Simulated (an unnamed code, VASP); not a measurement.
## Mg: VASP beside the unnamed code

File INCAR:

```
  PREC = Accurate
  ENCUT = 600
  EDIFF = 1E-6
  ISMEAR = -1
  SIGMA = 0.1
  LREAL = False
  LASPH = True
  NELM = 80
  ALGO = Normal
  ISIF = 3
  LWAVE = False
  LCHARG = False
  GGA = PE
  IBRION = 2
  NSW = 60
  EDIFFG = -0.005
```

Contents of KPOINTS:

```
regular mesh
0
Gamma
  15 15 15
```

The input POSCAR:

```
Mg
1.0
    0.0000000000      2.2550831578      2.2550831578
    2.2550831578      0.0000000000      2.2550831578
    2.2550831578      2.2550831578      0.0000000000
Mg
1
Direct
    0.0000000000      0.0000000000      0.0000000000
```

Input for the unnamed code:

```yaml
crystal:
  lattice:
    - [0.0, 2.2550831578, 2.2550831578]
    - [2.2550831578, 0.0, 2.2550831578]
    - [2.2550831578, 2.2550831578, 0.0]
  atoms:
    - { symbol: Mg, position: [0.0, 0.0, 0.0] }
kpoints:
  mp_grid: { grid: [15, 15, 15] }
scf:
  occupations: { method: fermi_dirac, width: 0.1 }
hamiltonian:
  xc: pbe
  pseudopotentials: { kind: paw }
output:
  forces: true
  stress: true
relax:
  f_tol: 0.005
  max_steps: 40
  cell: {}
```

Alike in both runs: task relaxation of cell and atoms; functional PBE; k mesh 15 × 15 × 15; occupations fermi-dirac, width 0.1 eV; no spin polarisation.

```csv
,VASP,unnamed code
version,VASP 6.6.1,unnamed code
potentials or method,"VASP PAW PBE potentials, release 64 (Mg)","PAW with the unnamed code's default frozen-core files, scalar-relativistic"
plane-wave cutoff (eV),600,420
valence electrons in the cell,2,10
```

```csv
,VASP,unnamed code,unnamed code less VASP
relaxed volume (Å³/atom),23.06,23.14,+0.076
relaxed length of the cell vector where the two differ most in proportion (Å),3.195,3.198,+0.0035
```

VASP's potentials hold 2 valence electrons a cell and the unnamed code's 10, so a difference there can come from the potentials and not from the codes.

How long it took:

|  | VASP | unnamed code |
| --- | --- | --- |
| wall time | not given | 3 s |
| run on | 1 core | 2 threads |
| processor | AMD EPYC 9R45 (Zen 5) | Arm Neoverse V1 |
| launch command | `mpirun -np 1 vasp_std > vasp.out` | `dft run input.yaml --threads 2 --pin off --max-ram 5120MiB --backend cpu --events-out ev --progress --plain --runs-dir out` |

Each run was timed once on a shared host, so it is rough. The unnamed code's time covers its whole relaxation, of 4 steps. The unnamed code was a development build. These times show the scale of the cost.
